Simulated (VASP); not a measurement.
YLuN2, 32 atoms in the cell. The typed cell holds 32 atoms: a = 6.809 Å, b = 6.809 Å, c = 9.625 Å, α = 90.00°, β = 90.00°, γ = 90.00°. 

```yaml
Program: VASP 6.6.1
Task: single point
Functional: PBEsol
Potentials_or_basis: VASP PAW PBE potentials, release 64 (Y_sv, N, Lu)
Cutoff: 520 eV
k_mesh: 2 × 2 × 2
Occupations: fermi-dirac, width 0.02 eV
Spin: no spin polarisation
Dipole_correction: no
Further_INCAR_settings: LREAL = Auto; ALGO = Normal; EDIFF = 1e-07; NBANDS = 206
```

Potentials or basis: VASP PAW PBE potentials, release 64 (Y_sv, N, Lu).

Command:

```bash
$ cat potpaw_PBE.64/Y_sv/POTCAR potpaw_PBE.64/N/POTCAR potpaw_PBE.64/Lu/POTCAR > POTCAR
$ mpirun -np 4 vasp_std > vasp.out
```

Hardware: 4 MPI ranks on Oxide Virtual Turin-like Processor, with other jobs on the host.

Problem. How long does it take, and how much memory?

Solution. Run time: 10 min on 4 MPI ranks on Oxide Virtual Turin-like Processor, with other jobs on the host, peak memory 0.49 GiB a rank. Counts: scf iterations 24, k points 8.
